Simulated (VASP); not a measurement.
Set up this calculation in VASP 6.6.1, as the native input.

```yaml
Task: single point
Functional: LDA
Potentials_or_basis: VASP PAW LDA potentials, release 64 (Ba_sv, Zr_sv, O_h)
Cutoff: 1340 eV
k_mesh: 6 × 6 × 6
Occupations: gaussian, width 0.02 eV
Spin: no spin polarisation
Dipole_correction: no
Further_INCAR_settings: ALGO = Normal; EDIFF = 1e-06; NBANDS = 28
```

The structure of BaZrO3 lies in POSCAR:

```
BaZrO3
1.0
    4.1475222560      0.0000000000      0.0000000000
    0.0000000000      4.1475222560      0.0000000000
    0.0000000000      0.0000000000      4.1475222560
Ba Zr O
1 1 3
Direct
    0.0000000000      0.0000000000      0.0000000000
    0.5000000000      0.5000000000      0.5000000000
    0.5000000000      0.5000000000      0.0000000000
    0.0000000000      0.5000000000      0.5000000000
    0.5000000000      0.0000000000      0.5000000000
```

The input as run:

INCAR

```
PREC = Accurate ; ENCUT = 1340
EDIFF = 1E-6 ; ISMEAR = 0
SIGMA = 0.02 ; LREAL = F
LASPH = T ; NELM = 120
ALGO = Normal ; ISIF = 2
LWAVE = F ; LCHARG = T
GGA = CA ; LELF = T
LVHAR = T ; NBANDS = 28
GGA_COMPAT = F
```

KPOINTS

```
Automatic mesh
0
Gamma
  6 6 6
```

Potentials or basis: VASP PAW LDA potentials, release 64 (Ba_sv, Zr_sv, O_h).

Command:

```sh
$ cat potpaw_LDA.64/Ba_sv/POTCAR potpaw_LDA.64/Zr_sv/POTCAR potpaw_LDA.64/O_h/POTCAR > POTCAR
$ mpirun -np 1 vasp_std > vasp.out
```

It gave:

```yaml
Pressure: 1.3 GPa
Band_gap_on_the_k_mesh: 3.14 eV (least direct gap 3.31 eV)
```

Caveat: spin-orbit coupling is left out, which moves the levels of the heavy elements.

Run time: 2 min on 1 thread of Intel(R) Xeon(R) Platinum 8259CL CPU @ 2.50GHz (Skylake/Cascade Lake) (shared host), peak memory 0.4 GiB.
